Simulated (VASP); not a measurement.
## Ti3Al: single point with PBEsol

Ti3Al:

```
Ti Al
1.0
     2.98792    0.00000    0.00000
    -1.49396    2.58762    0.00000
     0.00000    0.00000    8.35274
Ti Al
3 1
Direct
  0.66667 0.33333 0.00000
  0.33333 0.66667 0.75117
  0.33333 0.66667 0.24883
  0.66667 0.33333 0.50000
```

```
Program             : VASP 6.6.1
Task                : single point
Functional          : PBEsol
Potentials or basis : VASP PAW PBE potentials, release 64 (Ti_sv, Al)
Cutoff              : 550 eV
k mesh              : 18 × 18 × 6
Occupations         : gaussian, width 0.15 eV
Spin                : no spin polarisation
```

* Pressure: 4.8 GPa
* Largest force: 0.079 eV/Å
* Band gap on the k mesh: zero (an odd number of electrons rules out a gap without spin polarisation)

Forces on the atoms (eV/Å):
```
Ti   0.000  0.000  0.000
Ti   0.000  0.000  0.079
Ti   0.000  0.000 -0.079
Al   0.000  0.000  0.000
```

Stress tensor (GPa, compression positive):
```
-1.50  0.00  0.00
 0.00 -1.50  0.00
 0.00  0.00 17.41
```

Levels at points of the mesh, in eV from the Fermi level:
```
           k point  band 17  band 18  band 19  band 20  band 21  band 22  band 23  band 24
(0.00, 0.00, 0.00)     0.14     0.53     0.53     0.60     0.60     1.22     1.22     1.52
(0.50, 0.00, 0.00)    -1.52    -0.97    -0.56    -0.24     0.45     1.26     1.43     1.52
(0.00, 0.00, 0.50)    -0.31     0.55     0.55     0.58     0.58     1.25     1.25     1.32
(0.50, 0.00, 0.50)    -1.44    -1.17    -0.75    -0.21     0.37     1.42     1.58     1.68
```

It took 4.4 min on 4 MPI ranks on AMD EPYC 7R43 64-Core Processor (Zen 3) (shared host), peak memory 0.56 GiB a rank.

Caveat: the stress differs along the axes, from -2 to 17 GPa; the PAW data sets were made with another functional, which shifts forces and pressure a little.
